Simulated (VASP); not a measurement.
Crystal: Hf2N.

```
Hf N
1.0
     5.36940    0.06761   -0.01008
     0.06761    5.34101   -0.02194
    -0.00615   -0.01339    3.27972
Hf N
4 2
Direct
  0.30514 0.31552 0.00229
  0.71498 0.70473 0.99322
  0.79143 0.20864 0.48451
  0.20563 0.80248 0.50196
  0.00258 0.00491 0.98263
  0.50186 0.50260 0.52120
```

Base run:

```yaml
Program: VASP 6.6.1
Functional: PBEsol
Potentials_or_basis: VASP PAW PBE potentials, release 64 (Hf_pv, N)
Cutoff: 520 eV
k_mesh: 4 × 4 × 6
Occupations: gaussian, width 0.1 eV
Spin: no spin polarisation
```

Its results: band gap on the k mesh zero (band 25 reaches 6.90 eV, above the bottom of band 26 at 4.50 eV); pressure -7.2 GPa; largest force 1.409 eV/Å.

Task: After a change of settings the same cell gave: band gap on the k mesh zero (band 25 reaches 6.55 eV, above the bottom of band 26 at 4.56 eV); pressure -4.5 GPa; largest force 1.868 eV/Å. Which change was it?
A. k mesh from 4 × 4 × 6 to 1 × 1 × 1; further incar settings from ALGO = Normal; EDIFF = 1e-06; NBANDS = 34 to ALGO = Normal; EDIFF = 1e-07; NBANDS = 34
B. k mesh from 4 × 4 × 6 to 2 × 2 × 4
C. k mesh from 4 × 4 × 6 to 1 × 1 × 2

Result: C.

Caveats: some runs use coarse meshes; the PAW data sets were made with another functional, which shifts forces and pressure a little; spin-orbit coupling is left out, which moves the levels of the heavy elements.

Time and hardware: 4 timed runs behind this (PBEsol single point; inputs of 6 atoms) took 16 s to 2.6 min of wall time each, on one MPI rank of AMD EPYC 7R43 (Zen 3). Launch command of the longest: `mpirun -np 1 vasp_std > vasp.out`. The hosts were shared with other jobs.
